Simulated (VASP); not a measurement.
# InSb3 (Fm-3m) in VASP: single point with PBE

Aim: the single point of InSb3 with PBE.

All numbers are computed with VASP 6.6.1; they aren't measurements. Logs are shortened: lines on timing, memory, paths and dates and some standing lists are left out, and cuts for length are marked.

**1. The cell of the first run**

Symmetry: Fm-3m, No. 225, cubic system. Conventional cell: a = 7.589 Å, b = 7.589 Å, c = 7.589 Å, α = 90.00°, β = 90.00°, γ = 90.00°. In (site symmetry m-3m) has 14 Sb at 3.29 to 3.79 Å within 4.3 Å. Sb (site symmetry -43m) has 4 In at 3.29 Å and 10 Sb at 3.29 to 3.79 Å within 4.3 Å. Sb (site symmetry m-3m) has 8 Sb at 3.29 Å and 6 In at 3.79 Å within 4.3 Å.

**2. Single point, PBE**

INCAR reads:

```
SYSTEM = InSb3
PREC = Accurate ; ENCUT = 500
EDIFF = 1E-6 ; ISMEAR = -1
SIGMA = 0.05 ; LREAL = .FALSE.
LASPH = .TRUE. ; NELM = 120
ALGO = Normal ; ISIF = 2
LWAVE = .FALSE. ; LCHARG = .TRUE.
GGA = PE ; LELF = .TRUE.
LVHAR = .TRUE. ; NBANDS = 22
GGA_COMPAT = .FALSE.
```

KPOINTS reads:

```
regular mesh
0
G
  4 4 4
  0 0 0
```

POSCAR reads:

```
InSb3
1.0
    0.0000000000      3.7945550000      3.7945550000
    3.7945550000      0.0000000000      3.7945550000
    3.7945550000      3.7945550000      0.0000000000
In Sb
1 3
Direct
    0.0000000000      0.0000000000      0.0000000000
    0.2500000000      0.2500000000      0.2500000000
    0.7500000000      0.7500000000      0.7500000000
    0.5000000000      0.5000000000      0.5000000000
```

Potentials or basis: VASP PAW PBE potentials, release 64 (In_d, Sb).

Launch:

```sh
> cat potpaw_PBE.64/In_d/POTCAR potpaw_PBE.64/Sb/POTCAR > POTCAR
> mpirun -np 1 vasp_std > vasp.out
```

OUTCAR:

```text
SYSTEM = InSb3
   PREC = Accurate
   ENCUT = 500
   EDIFF = 1E-6
   ISMEAR = -1
   LREAL = .FALSE.
   LASPH = .TRUE.
   NELM = 120
   ISIF = 2
   GGA = PE

 ion  position               nearest neighbor table
   1  0.000  0.000  0.000-   2 3.29   3 3.29   3 3.29   3 3.29   3 3.29   2 3.29   2 3.29   2 3.29
                             4 3.79   4 3.79   4 3.79   4 3.79   4 3.79   4 3.79
   2  0.250  0.250  0.250-   1 3.29   4 3.29   1 3.29   1 3.29   1 3.29   4 3.29   4 3.29   4 3.29

   3  0.750  0.750  0.750-   1 3.29   4 3.29   4 3.29   4 3.29   4 3.29   1 3.29   1 3.29   1 3.29

   4  0.500  0.500  0.500-   2 3.29   3 3.29   2 3.29   2 3.29   2 3.29   3 3.29   3 3.29   3 3.29
                             1 3.79   1 3.79   1 3.79   1 3.79   1 3.79   1 3.79

  LATTYP: Found a face centered cubic cell.
 ALAT       =     7.5891100000

  Lattice vectors:

 A1 = (   0.0000000000,   3.7945550000,   3.7945550000)
 A2 = (   3.7945550000,   0.0000000000,   3.7945550000)
 A3 = (   3.7945550000,   3.7945550000,   0.0000000000)

Analysis of symmetry for initial positions (statically):
=====================================================================
 Subroutine PRICEL returns:
 Original cell was already a primitive cell.

 Routine SETGRP: Setting up the symmetry group for a
 face centered cubic supercell.

 Subroutine GETGRP returns: Found 48 space group operations
 (whereof 48 operations were pure point group operations)
 out of a pool of 48 trial point group operations.

The static configuration has the point symmetry O_h .

Analysis of symmetry for dynamics (positions and initial velocities):
=====================================================================
 Subroutine PRICEL returns:
 Original cell was already a primitive cell.

 Routine SETGRP: Setting up the symmetry group for a
 face centered cubic supercell.

 Subroutine GETGRP returns: Found 48 space group operations
 (whereof 48 operations were pure point group operations)
 out of a pool of 48 trial point group operations.

The dynamic configuration has the point symmetry O_h .

 Subroutine INISYM returns: Found 48 space group operations
 (whereof 48 operations are pure point group operations),
 and found     1 'primitive' translations

----------------------------------------------------------------------------------------

                                     Primitive cell

  volume of cell :     109.2729

  direct lattice vectors                    reciprocal lattice vectors
     0.000000000  3.794555000  3.794555000    -0.131767757  0.131767757  0.131767757
     3.794555000  0.000000000  3.794555000     0.131767757 -0.131767757  0.131767757
     3.794555000  3.794555000  0.000000000     0.131767757  0.131767757 -0.131767757

  length of vectors
     5.366311144  5.366311144  5.366311144     0.228228449  0.228228449  0.228228449

  position of ions in fractional coordinates (direct lattice)
     0.000000000  0.000000000  0.000000000
     0.250000000  0.250000000  0.250000000
     0.750000000  0.750000000  0.750000000
     0.500000000  0.500000000  0.500000000

  ion indices of the primitive-cell ions
   primitive index   ion index
                 1           1
                 2           2
                 3           3
                 4           4

----------------------------------------------------------------------------------------

 KPOINTS: regular mesh

Automatic generation of k-mesh.
 Grid dimensions read from file:
 generate k-points for:    4    4    4

 Generating k-lattice:

  Cartesian coordinates                     Fractional coordinates (reciprocal lattice)
    -0.032941939  0.032941939  0.032941939     0.250000000  0.000000000  0.000000000
     0.032941939 -0.032941939  0.032941939     0.000000000  0.250000000  0.000000000
     0.032941939  0.032941939 -0.032941939     0.000000000  0.000000000  0.250000000

  Length of vectors
     0.057057112  0.057057112  0.057057112

  Shift w.r.t. Gamma in fractional coordinates (k-lattice)
     0.000000000  0.000000000  0.000000000

 Subroutine IBZKPT returns following result:
 ===========================================

 Found      8 irreducible k-points:

 Following reciprocal coordinates:
            Coordinates               Weight
  0.000000  0.000000  0.000000      1.000000
  0.250000  0.000000  0.000000      8.000000
  0.500000  0.000000  0.000000      4.000000
  0.250000  0.250000  0.000000      6.000000
  0.500000  0.250000  0.000000     24.000000
 -0.250000  0.250000  0.000000     12.000000
  0.500000  0.500000  0.000000      3.000000
 -0.250000  0.500000  0.250000      6.000000
   k-points           NKPTS =      8   k-points in BZ     NKDIM =      8   number of bands    NBANDS=     22
   number of dos      NEDOS =    301   number of ions     NIONS =      4
   total plane-waves  NPLWV =  64000
   dimension x,y,z NGX =    40 NGY =   40 NGZ =   40
   dimension x,y,z NGXF=    80 NGYF=   80 NGZF=   80
   ions per type =               1   3
   NGX,Y,Z   is equivalent  to a cutoff of  12.39, 12.39, 12.39 a.u.
   NGXF,Y,Z  is equivalent  to a cutoff of  24.78, 24.78, 24.78 a.u.
 SYSTEM =  InSb3
   PREC   = accura    normal or accurate (medium, high low for compatibility)
   ISTART =      0    job   : 0-new  1-cont  2-samecut
   ICHARG =      2    charge: 1-file 2-atom 10-const
   ISPIN  =      1    spin polarized calculation?
   LNONCOLLINEAR =      F non collinear calculations
   LSORBIT =      F    spin-orbit coupling
   LASPH  =      T    aspherical Exc in radial PAW
   ENCUT  =  500.0 eV  36.75 Ry    6.06 a.u.   9.78  9.78  9.78*2*pi/ulx,y,z
   NELM   =    120;   NELMIN=  2; NELMDL= -5     # of ELM steps
   EDIFF  = 0.1E-05   stopping-criterion for ELM
   LREAL  =      F    real-space projection
   EDIFFG = 0.1E-04   stopping-criterion for IOM
   NSW    =      0    number of steps for IOM
   IBRION =     -1    ionic relax: 0-MD 1-quasi-New 2-CG
   NFREE  =      0    steps in history (QN), initial steepest desc. (CG)
   ISIF   =      2    stress and relaxation
   ISYM   =      2    0-nonsym 1-usesym 2-fastsym
   POTIM  = 0.5000    time-step for ionic-motion
   TEBEG  =    0.0;   TEEND  =   0.0 temperature during run
   PSTRESS=    0.0 pullay stress
   NELECT =      28.0000    total number of electrons
   NUPDOWN=      -1.0000    fix difference up-down
   EMIN   =  10.00;   EMAX   =-10.00  energy-range for DOS
   EFERMI =   0.00;   METHOD = LEGACY
   ISMEAR =    -1;   SIGMA  =   0.05  broadening in eV -4-tet -1-fermi 0-gaus
   EFERMI_NEDOS =   21; number of points for ismear=-14 and -15
   IALGO  =     38    algorithm
   IMIX   =      4    mixing-type and parameters
     AMIX     =   0.40;   BMIX     =  1.00
     AMIX_MAG =   1.60;   BMIX_MAG =  1.00
  volume/ion in A,a.u.               =      27.32       184.35
  Fermi-wavevector in a.u.,A,eV,Ry     =   1.039816  1.964968 14.710866  1.081218
  Thomas-Fermi vector in A             =   2.174364
   LORBIT       =      0    0 simple, 1 ext, 2 COOP (PROOUT), +10 PAW based schemes
   GGA     = PE    functional components
   LHFCALC =     F    Hartree Fock is set to
   AEXX    =    0.0000 exact exchange contribution
   IVDW    =     0    specifies the selected vdW correction
   LEPSILON=     F    determine dielectric tensor
   LRPA    =     F    only Hartree local field effects (RPA)
 non-spin polarized calculation
  energy-cutoff  :      500.00
  volume of cell :      109.27
 maximum number of plane-waves:      2788
   NGX = 19   NGY = 19   NGZ = 19

 number of electron      27.9999991 magnetization

 Free energy of the ion-electron system (eV)
  ---------------------------------------------------
  ext. energy  EPLUGINS =         0.00000000
  ---------------------------------------------------
  free energy    TOTEN  =       -14.09738622 eV

  energy without entropy =      -14.04050511  energy(sigma->0) =      -14.06894567

 E-fermi :   7.9527     XC(G=0): -10.1457

 val. band max:        7.9150976892   @ k =   0.2500   0.0000   0.0000
 cond. band min:       7.9620566827   @ k =   0.5000   0.2500   0.0000
 fundamental gap:      0.0469589936
 Fermi energy:         7.9527166651

 k-point     1 :       0.0000    0.0000    0.0000
  band No.  band energies     occupation
      1      -6.5690      2.00000
      2      -6.5690      2.00000
      3      -6.5690      2.00000
      4      -6.5384      2.00000
      5      -6.5384      2.00000
      6      -4.2747      2.00000
[... 14 lines left out ...]
     21      14.6670      0.00000
     22      14.6670      0.00000

 k-point     2 :       0.2500    0.0000    0.0000
  band No.  band energies     occupation
      1      -6.5762      2.00000
      2      -6.5661      2.00000
      3      -6.5661      2.00000
      4      -6.5391      2.00000
      5      -6.5391      2.00000
      6      -3.8182      2.00000
[... 14 lines left out ...]
     21      12.9526      0.00000
     22      13.5712      0.00000

 k-point     3 :       0.5000    0.0000    0.0000
  band No.  band energies     occupation
      1      -6.5842      2.00000
      2      -6.5638      2.00000
      3      -6.5638      2.00000
      4      -6.5393      2.00000
      5      -6.5393      2.00000
      6      -2.8205      2.00000
[... 14 lines left out ...]
     21      13.6903      0.00000
     22      16.2418      0.00000

 k-point     4 :       0.2500    0.2500    0.0000
  band No.  band energies     occupation
      1      -6.5808      2.00000
      2      -6.5632      2.00000
      3      -6.5632      2.00000
      4      -6.5436      2.00000
      5      -6.5371      2.00000
      6      -3.6645      2.00000
[... 14 lines left out ...]
     21      12.7373      0.00000
     22      12.7373      0.00000

 k-point     5 :       0.5000    0.2500    0.0000
  band No.  band energies     occupation
      1      -6.5831      2.00000
      2      -6.5658      2.00000
      3      -6.5602      2.00000
      4      -6.5455      2.00000
      5      -6.5378      2.00000
      6      -2.6804      2.00000
[... 14 lines left out ...]
     21      13.2086      0.00000
     22      14.1790      0.00000

 k-point     6 :      -0.2500    0.2500    0.0000
  band No.  band energies     occupation
      1      -6.5762      2.00000
      2      -6.5706      2.00000
      3      -6.5626      2.00000
      4      -6.5411      2.00000
      5      -6.5404      2.00000
      6      -3.0851      2.00000
[... 14 lines left out ...]
     21      13.5058      0.00000
     22      14.7425      0.00000

 k-point     7 :       0.5000    0.5000    0.0000
  band No.  band energies     occupation
      1      -6.5929      2.00000
      2      -6.5571      2.00000
      3      -6.5571      2.00000
      4      -6.5510      2.00000
      5      -6.5358      2.00000
      6      -2.0920      2.00000
[... 14 lines left out ...]
     21      13.0264      0.00000
     22      13.3402      0.00000

 k-point     8 :      -0.2500    0.5000    0.2500
  band No.  band energies     occupation
      1      -6.5758      2.00000
      2      -6.5758      2.00000
      3      -6.5571      2.00000
      4      -6.5472      2.00000
      5      -6.5385      2.00000
      6      -1.7337      2.00000
[... 14 lines left out ...]
     21      12.1009      0.00000
     22      15.7744      0.00000

------------------------ aborting loop because EDIFF is reached ----------------------------------------

  FORCE on cell =-STRESS in cart. coord.  units (eV):
  Direction    XX          YY          ZZ          XY          YZ          ZX
  --------------------------------------------------------------------------------------
  -------------------------------------------------------------------------------------
  Total       -0.9431780     -0.9431780     -0.9431780     -0.0000000      0.0000000      0.0000000
  in kB      -13.8290295    -13.8290295    -13.8290295     -0.0000000      0.0000000      0.0000000
  external PRESSURE =     -13.8290295 kB  Pullay stress =       0.0000000 kB

 VOLUME and BASIS-vectors are now :
 -----------------------------------------------------------------------------
  energy-cutoff  :      500.00
  volume of cell :      109.27
      direct lattice vectors                 reciprocal lattice vectors
     0.000000000  3.794555000  3.794555000    -0.131767757  0.131767757  0.131767757
     3.794555000  0.000000000  3.794555000     0.131767757 -0.131767757  0.131767757
     3.794555000  3.794555000  0.000000000     0.131767757  0.131767757 -0.131767757

 POSITION                                       TOTAL-FORCE (eV/Angst)
 -----------------------------------------------------------------------------------
      0.00000      0.00000      0.00000         0.000000     -0.000000     -0.000000
      1.89728      1.89728      1.89728        -0.000000      0.000000     -0.000000
      5.69183      5.69183      5.69183         0.000000      0.000000      0.000000
      3.79455      3.79455      3.79455         0.000000     -0.000000     -0.000000
 -----------------------------------------------------------------------------------
    total drift:                               -0.000000      0.000000      0.000000

  FREE ENERGIE OF THE ION-ELECTRON SYSTEM (eV)
  ---------------------------------------------------
  free  energy   TOTEN  =       -14.0973862173 eV

  energy  without entropy=      -14.0405051131  energy(sigma->0) =      -14.06894567
```

It took 26 s on 1 thread of Intel Xeon 8481C, shared host; peak memory 0.24 GiB.

What came out:

- Free energy: -14.0974 eV
- Pressure: -1.4 GPa
- Band gap on the k mesh: zero (bands 14 and 15 overlap by 3.47 eV)

Levels at points of the mesh, in eV from the Fermi level:
```
           k point  band 11  band 12  band 13  band 14  band 15  band 16  band 17  band 18
(0.00, 0.00, 0.00)    -2.46    -2.37    -2.37    -2.37    -2.30    -0.66    -0.66    -0.66
(0.50, 0.00, 0.00)    -3.41    -2.58    -2.58    -0.23    -0.09     1.94     1.94     3.07
(0.50, 0.50, 0.00)    -5.04     0.35     0.91     0.91     1.26     1.72     1.82     1.82
```

Caveat: spin-orbit coupling is left out, which moves the levels of the heavy elements.

The gap in the log of VASP goes by the Fermi energy; the results here count the filled bands.